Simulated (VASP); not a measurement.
# CrPbF3 (Pm-3m) in VASP: notebook

The runs below take CrPbF3 through single point, with PBE.

Everything below comes from runs of VASP 6.6.1. Logs are shortened: lines on timing, memory, paths and dates and some standing lists are left out, and cuts for length are marked.

### 1 The cell of the first run

Symmetry: Pm-3m, No. 221, cubic system. Conventional cell: a = 4.758 Å, b = 4.758 Å, c = 4.758 Å, α = 90.00°, β = 90.00°, γ = 90.00°. Within 3.1 Å of Pb (site symmetry m-3m) lie 6 F at 2.38 Å. F (site symmetry 4/mmm) has 2 Pb at 2.38 Å within 3.1 Å. Cr (site symmetry m-3m) has 12 F at 3.36 Å and 8 Pb at 4.12 Å within 4.4 Å.

### 2 Single point, PBE

File INCAR:

```
SYSTEM = CrPbF3
ALGO = Normal
EDIFF = 1E-6
ENCUT = 600
GGA = PE
GGA_COMPAT = .False.
ISIF = 2
ISMEAR = 1
LASPH = .True.
LCHARG = .False.
LREAL = .False.
LWAVE = .False.
NBANDS = 32
NELM = 120
PREC = Accurate
SIGMA = 0.0791
```

File KPOINTS:

```
k-points
0
Gamma
  4 4 4
  0 0 0
```

File POSCAR:

```
CrPbF3
1.0
    4.7582493024      0.0000000000      0.0000000000
    0.0000000000      4.7582493024      0.0000000000
    0.0000000000      0.0000000000      4.7582493024
Pb F Cr
1 3 1
Direct
    0.0000000000      0.0000000000      0.0000000000
    0.5000000000      0.0000000000      0.0000000000
    0.0000000000      0.5000000000      0.0000000000
    0.0000000000      0.0000000000      0.5000000000
    0.5000000000      0.5000000000      0.5000000000
```

Potentials or basis: VASP PAW PBE potentials, release 64 (Pb_d, F, Cr_pv).

On the command line:

```console
cat potpaw_PBE.64/Pb_d/POTCAR potpaw_PBE.64/F/POTCAR potpaw_PBE.64/Cr_pv/POTCAR > POTCAR
mpirun -np 1 vasp_std > vasp.out
```

OUTCAR:

```text
SYSTEM = CrPbF3
   EDIFF = 1E-6
   ENCUT = 600
   GGA = PE
   ISIF = 2
   ISMEAR = 1
   LASPH = .True.
   LREAL = .False.
   NELM = 120
   PREC = Accurate

 ion  position               nearest neighbor table
   1  0.000  0.000  0.000-   2 2.38   3 2.38   4 2.38   4 2.38   3 2.38   2 2.38
   2  0.500  0.000  0.000-   1 2.38   1 2.38
   3  0.000  0.500  0.000-   1 2.38   1 2.38
   4  0.000  0.000  0.500-   1 2.38   1 2.38
   5  0.500  0.500  0.500-

  LATTYP: Found a simple cubic cell.
 ALAT       =     4.7582493024

  Lattice vectors:

 A1 = (   4.7582493024,   0.0000000000,   0.0000000000)
 A2 = (   0.0000000000,   4.7582493024,   0.0000000000)
 A3 = (   0.0000000000,   0.0000000000,   4.7582493024)

Analysis of symmetry for initial positions (statically):
=====================================================================
 Subroutine PRICEL returns:
 Original cell was already a primitive cell.

 Routine SETGRP: Setting up the symmetry group for a
 simple cubic supercell.

 Subroutine GETGRP returns: Found 48 space group operations
 (whereof 48 operations were pure point group operations)
 out of a pool of 48 trial point group operations.

The static configuration has the point symmetry O_h .

Analysis of symmetry for dynamics (positions and initial velocities):
=====================================================================
 Subroutine PRICEL returns:
 Original cell was already a primitive cell.

 Routine SETGRP: Setting up the symmetry group for a
 simple cubic supercell.

 Subroutine GETGRP returns: Found 48 space group operations
 (whereof 48 operations were pure point group operations)
 out of a pool of 48 trial point group operations.

The dynamic configuration has the point symmetry O_h .

 Subroutine INISYM returns: Found 48 space group operations
 (whereof 48 operations are pure point group operations),
 and found     1 'primitive' translations

----------------------------------------------------------------------------------------

                                     Primitive cell

  volume of cell :     107.7312

  direct lattice vectors                    reciprocal lattice vectors
     4.758249302  0.000000000  0.000000000     0.210161330  0.000000000  0.000000000
     0.000000000  4.758249302  0.000000000     0.000000000  0.210161330  0.000000000
     0.000000000  0.000000000  4.758249302     0.000000000  0.000000000  0.210161330

  length of vectors
     4.758249302  4.758249302  4.758249302     0.210161330  0.210161330  0.210161330

  position of ions in fractional coordinates (direct lattice)
     0.000000000  0.000000000  0.000000000
     0.500000000  0.000000000  0.000000000
     0.000000000  0.500000000  0.000000000
     0.000000000  0.000000000  0.500000000
     0.500000000  0.500000000  0.500000000

  ion indices of the primitive-cell ions
   primitive index   ion index
                 1           1
                 2           2
                 3           3
                 4           4
                 5           5

----------------------------------------------------------------------------------------

 KPOINTS: k-points

Automatic generation of k-mesh.
 Grid dimensions read from file:
 generate k-points for:    4    4    4

 Generating k-lattice:

  Cartesian coordinates                     Fractional coordinates (reciprocal lattice)
     0.052540332  0.000000000  0.000000000     0.250000000  0.000000000  0.000000000
     0.000000000  0.052540332  0.000000000     0.000000000  0.250000000  0.000000000
     0.000000000  0.000000000  0.052540332     0.000000000  0.000000000  0.250000000

  Length of vectors
     0.052540332  0.052540332  0.052540332

  Shift w.r.t. Gamma in fractional coordinates (k-lattice)
     0.000000000  0.000000000  0.000000000

 Subroutine IBZKPT returns following result:
 ===========================================

 Found     10 irreducible k-points:

 Following reciprocal coordinates:
            Coordinates               Weight
  0.000000  0.000000  0.000000      1.000000
  0.250000  0.000000  0.000000      6.000000
  0.500000  0.000000  0.000000      3.000000
  0.250000  0.250000  0.000000     12.000000
  0.500000  0.250000  0.000000     12.000000
  0.500000  0.500000  0.000000      3.000000
  0.250000  0.250000  0.250000      8.000000
  0.500000  0.250000  0.250000     12.000000
  0.500000  0.500000  0.250000      6.000000
  0.500000  0.500000  0.500000      1.000000
   k-points           NKPTS =     10   k-points in BZ     NKDIM =     10   number of bands    NBANDS=     32
   number of dos      NEDOS =    301   number of ions     NIONS =      5
   total plane-waves  NPLWV =  64000
   dimension x,y,z NGX =    40 NGY =   40 NGZ =   40
   dimension x,y,z NGXF=    80 NGYF=   80 NGZF=   80
   ions per type =               1   3   1
   NGX,Y,Z   is equivalent  to a cutoff of  13.98, 13.98, 13.98 a.u.
   NGXF,Y,Z  is equivalent  to a cutoff of  27.95, 27.95, 27.95 a.u.
 SYSTEM =  CrPbF3
   PREC   = accura    normal or accurate (medium, high low for compatibility)
   ISTART =      0    job   : 0-new  1-cont  2-samecut
   ICHARG =      2    charge: 1-file 2-atom 10-const
   ISPIN  =      1    spin polarized calculation?
   LNONCOLLINEAR =      F non collinear calculations
   LSORBIT =      F    spin-orbit coupling
   LASPH  =      T    aspherical Exc in radial PAW
   ENCUT  =  600.0 eV  44.10 Ry    6.64 a.u.   9.50  9.50  9.50*2*pi/ulx,y,z
   NELM   =    120;   NELMIN=  2; NELMDL= -5     # of ELM steps
   EDIFF  = 0.1E-05   stopping-criterion for ELM
   LREAL  =      F    real-space projection
   EDIFFG = 0.1E-04   stopping-criterion for IOM
   NSW    =      0    number of steps for IOM
   IBRION =     -1    ionic relax: 0-MD 1-quasi-New 2-CG
   NFREE  =      0    steps in history (QN), initial steepest desc. (CG)
   ISIF   =      2    stress and relaxation
   ISYM   =      2    0-nonsym 1-usesym 2-fastsym
   POTIM  = 0.5000    time-step for ionic-motion
   TEBEG  =    0.0;   TEEND  =   0.0 temperature during run
   PSTRESS=    0.0 pullay stress
   NELECT =      47.0000    total number of electrons
   NUPDOWN=      -1.0000    fix difference up-down
   EMIN   =  10.00;   EMAX   =-10.00  energy-range for DOS
   EFERMI =   0.00;   METHOD = LEGACY
   ISMEAR =     1;   SIGMA  =   0.08  broadening in eV -4-tet -1-fermi 0-gaus
   EFERMI_NEDOS =   21; number of points for ismear=-14 and -15
   IALGO  =     38    algorithm
   IMIX   =      4    mixing-type and parameters
     AMIX     =   0.40;   BMIX     =  1.00
     AMIX_MAG =   1.60;   BMIX_MAG =  1.00
  volume/ion in A,a.u.               =      21.55       145.40
  Fermi-wavevector in a.u.,A,eV,Ry     =   1.241634  2.346348 20.975489  1.541655
  Thomas-Fermi vector in A             =   2.376023
   LORBIT       =      0    0 simple, 1 ext, 2 COOP (PROOUT), +10 PAW based schemes
   GGA     = PE    functional components
   LHFCALC =     F    Hartree Fock is set to
   AEXX    =    0.0000 exact exchange contribution
   IVDW    =     0    specifies the selected vdW correction
   LEPSILON=     F    determine dielectric tensor
   LRPA    =     F    only Hartree local field effects (RPA)
 non-spin polarized calculation
 Methfessel and Paxton  Order N= 1 SIGMA  =   0.08
  energy-cutoff  :      600.00
  volume of cell :      107.73
 maximum number of plane-waves:      3695
 NGX is ok and might be reduce to    40

 number of electron      47.0000000 magnetization

 Free energy of the ion-electron system (eV)
  ---------------------------------------------------
  ext. energy  EPLUGINS =         0.00000000
  ---------------------------------------------------
  free energy    TOTEN  =       -20.61951144 eV

  energy without entropy =      -20.60283774  energy(sigma->0) =      -20.61395354

 E-fermi :   2.5015     XC(G=0):  -8.3856

 val. band max:        2.4981307131   @ k =   0.5000   0.5000   0.0000
 cond. band min:       2.5203541019   @ k =   0.2500   0.2500   0.2500
 fundamental gap:      0.0222233888
 Fermi energy:         2.5015363951

 k-point     1 :       0.0000    0.0000    0.0000
  band No.  band energies     occupation
      1     -40.3058      2.00000
      2     -40.3058      2.00000
      3     -40.3057      2.00000
      4     -20.7228      2.00000
      5     -20.5671      2.00000
      6     -20.5671      2.00000
[... 24 lines left out ...]
     31      10.2750      0.00000
     32      10.2750      0.00000

 k-point     2 :       0.2500    0.0000    0.0000
  band No.  band energies     occupation
      1     -40.3058      2.00000
      2     -40.3057      2.00000
      3     -40.3057      2.00000
      4     -20.6926      2.00000
      5     -20.5665      2.00000
      6     -20.5483      2.00000
[... 24 lines left out ...]
     31       9.0821      0.00000
     32       9.6324      0.00000

 k-point     3 :       0.5000    0.0000    0.0000
  band No.  band energies     occupation
      1     -40.3059      2.00000
      2     -40.3057      2.00000
      3     -40.3057      2.00000
      4     -20.6692      2.00000
      5     -20.5659      2.00000
      6     -20.5214      2.00000
[... 24 lines left out ...]
     31       8.3699      0.00000
     32       8.4238      0.00000

 k-point     4 :       0.2500    0.2500    0.0000
  band No.  band energies     occupation
      1     -40.3058      2.00000
      2     -40.3058      2.00000
      3     -40.3057      2.00000
      4     -20.6604      2.00000
      5     -20.5538      2.00000
      6     -20.5437      2.00000
[... 24 lines left out ...]
     31       8.0411      0.00000
     32       9.1264      0.00000

 k-point     5 :       0.5000    0.2500    0.0000
  band No.  band energies     occupation
      1     -40.3059      2.00000
      2     -40.3058      2.00000
      3     -40.3057      2.00000
      4     -20.6371      2.00000
      5     -20.5493      2.00000
      6     -20.5206      2.00000
[... 24 lines left out ...]
     31       8.3266      0.00000
     32       8.3845      0.00000

 k-point     6 :       0.5000    0.5000    0.0000
  band No.  band energies     occupation
      1     -40.3059      2.00000
      2     -40.3059      2.00000
      3     -40.3057      2.00000
      4     -20.6166      2.00000
      5     -20.5197      2.00000
      6     -20.5197      2.00000
[... 24 lines left out ...]
     31       8.4001      0.00000
     32       8.6856      0.00000

 k-point     7 :       0.2500    0.2500    0.2500
  band No.  band energies     occupation
      1     -40.3058      2.00000
      2     -40.3058      2.00000
      3     -40.3058      2.00000
      4     -20.6221      2.00000
      5     -20.5431      2.00000
      6     -20.5431      2.00000
[... 24 lines left out ...]
     31       8.5718      0.00000
     32       8.5992      0.00000

 k-point     8 :       0.5000    0.2500    0.2500
  band No.  band energies     occupation
      1     -40.3059      2.00000
      2     -40.3058      2.00000
      3     -40.3058      2.00000
      4     -20.5950      2.00000
      5     -20.5425      2.00000
      6     -20.5198      2.00000
[... 24 lines left out ...]
     31       7.4301      0.00000
     32       8.4345      0.00000

 k-point     9 :       0.5000    0.5000    0.2500
  band No.  band energies     occupation
      1     -40.3059      2.00000
      2     -40.3059      2.00000
      3     -40.3058      2.00000
      4     -20.5682      2.00000
      5     -20.5190      2.00000
      6     -20.5190      2.00000
[... 24 lines left out ...]
     31       7.5190      0.00000
     32       7.8328      0.00000

 k-point    10 :       0.5000    0.5000    0.5000
  band No.  band energies     occupation
      1     -40.3059      2.00000
      2     -40.3059      2.00000
      3     -40.3059      2.00000
      4     -20.5184      2.00000
      5     -20.5184      2.00000
      6     -20.5184      2.00000
[... 24 lines left out ...]
     31       6.8965      0.00000
     32       6.8965      0.00000

------------------------ aborting loop because EDIFF is reached ----------------------------------------

  FORCE on cell =-STRESS in cart. coord.  units (eV):
  Direction    XX          YY          ZZ          XY          YZ          ZX
  --------------------------------------------------------------------------------------
  -------------------------------------------------------------------------------------
  Total       -0.1225056     -0.1225056     -0.1225056      0.0000000      0.0000000     -0.0000000
  in kB       -1.8219023     -1.8219023     -1.8219023      0.0000000      0.0000000     -0.0000000
  external PRESSURE =      -1.8219023 kB  Pullay stress =       0.0000000 kB

 VOLUME and BASIS-vectors are now :
 -----------------------------------------------------------------------------
  energy-cutoff  :      600.00
  volume of cell :      107.73
      direct lattice vectors                 reciprocal lattice vectors
     4.758249302  0.000000000  0.000000000     0.210161330  0.000000000  0.000000000
     0.000000000  4.758249302  0.000000000     0.000000000  0.210161330  0.000000000
     0.000000000  0.000000000  4.758249302     0.000000000  0.000000000  0.210161330

 POSITION                                       TOTAL-FORCE (eV/Angst)
 -----------------------------------------------------------------------------------
      0.00000      0.00000      0.00000         0.000000      0.000000      0.000000
      2.37912      0.00000      0.00000         0.000000      0.000000      0.000000
      0.00000      2.37912      0.00000         0.000000      0.000000      0.000000
      0.00000      0.00000      2.37912         0.000000      0.000000      0.000000
      2.37912      2.37912      2.37912         0.000000      0.000000      0.000000
 -----------------------------------------------------------------------------------
    total drift:                               -0.000000      0.000000     -0.000000

  FREE ENERGIE OF THE ION-ELECTRON SYSTEM (eV)
  ---------------------------------------------------
  free  energy   TOTEN  =       -20.6195114401 eV

  energy  without entropy=      -20.6028377365  energy(sigma->0) =      -20.61395354
```

Wall time 81 s (1 thread of Intel Xeon (Emerald Rapids), shared host); peak memory 0.27 GiB.

What came out:

```
Free energy            : -20.6195 eV
Pressure               : -0.2 GPa
Band gap on the k mesh : zero (an odd number of electrons rules out a gap without spin polarisation)
```

Caveat: spin-orbit coupling is left out, which moves the levels of the heavy elements; an odd number of electrons without spin polarisation forces a metal; a magnetic or distorted state may lie lower; the run has no spin polarisation; semilocal functionals often make such compounds metallic where correlation or magnetic order opens a gap, which also shifts bond lengths. Spin polarisation is off, so any magnetic state and its effect on volume and gap are missing.

### 3 Single point, PBE

File INCAR:

```
SYSTEM = CrPbF3
ALGO     = Normal         ! electronic algorithm
EDIFF    = 1E-6           ! SCF threshold, eV
ENCUT    = 600            ! plane-wave cutoff, eV
GGA      = PE             ! functional
GGA_COMPAT= .False.      
ISIF     = 2              ! what is computed and relaxed
ISMEAR   = 1              ! smearing method
LASPH    = .True.         ! aspherical terms in the spheres
LCHARG   = .False.        ! write CHGCAR
LREAL    = .False.        ! projectors in reciprocal space
LWAVE    = .False.        ! write WAVECAR
NBANDS   = 32             ! bands
NELM     = 120            ! most SCF steps
PREC     = Accurate       ! precision mode
SIGMA    = 0.0791         ! smearing width, eV
```

KPOINTS is that of step 2.

POSCAR, as its differences from that of step 2:

```diff
@@ -2,5 +2,5 @@
 1.0
-    4.7582493024      0.0000000000      0.0000000000
-    0.0000000000      4.7582493024      0.0000000000
-    0.0000000000      0.0000000000      4.7582493024
+    4.7582475872      0.0000000000      0.0000000000
+    0.0000000000      4.7582475872      0.0000000000
+    0.0000000000      0.0000000000      4.7582475872
 Pb F Cr
```

Potentials or basis: VASP PAW PBE potentials, release 64 (Pb_d, F, Cr_pv).

On the command line:

```console
cat potpaw_PBE.64/Pb_d/POTCAR potpaw_PBE.64/F/POTCAR potpaw_PBE.64/Cr_pv/POTCAR > POTCAR
mpirun -np 1 vasp_std > vasp.out
```

It took 2.2 min on 1 thread of Intel Xeon 8481C, shared host; peak memory 0.27 GiB.

It converged, with:

```yaml
Free_energy: -20.6195 eV
Pressure: -0.2 GPa
Band_gap_on_the_k_mesh: zero (an odd number of electrons rules out a gap without spin polarisation)
```

Levels at points of the mesh, in eV from the Fermi level:
```
           k point  band 19  band 20  band 21  band 22  band 23  band 24  band 25  band 26  band 27  band 28
(0.00, 0.00, 0.00)    -4.27    -4.27    -4.27    -0.37    -0.24    -0.24     0.02     0.02     0.02     5.10
(0.50, 0.00, 0.00)    -4.31    -4.31    -2.41    -0.22    -0.12     0.03     0.08     0.08     0.50     3.26
(0.50, 0.50, 0.00)    -4.24    -3.99    -1.24    -0.07     0.00     0.06     0.08     0.08     1.11     2.32
(0.50, 0.50, 0.50)    -3.97    -3.97    -0.25    -0.15    -0.15    -0.15     0.03     0.03     1.00     3.32
```

Caveat: spin-orbit coupling is left out, which moves the levels of the heavy elements; an odd number of electrons without spin polarisation forces a metal; a magnetic or distorted state may lie lower; the run has no spin polarisation; semilocal functionals often make such compounds metallic where correlation or magnetic order opens a gap, which also shifts bond lengths. With open d or f shells a metallic result of PBE can be an artefact of self-interaction; +U or a hybrid may open a gap.

The gap in the log of VASP goes by the Fermi energy; the results here count the filled bands.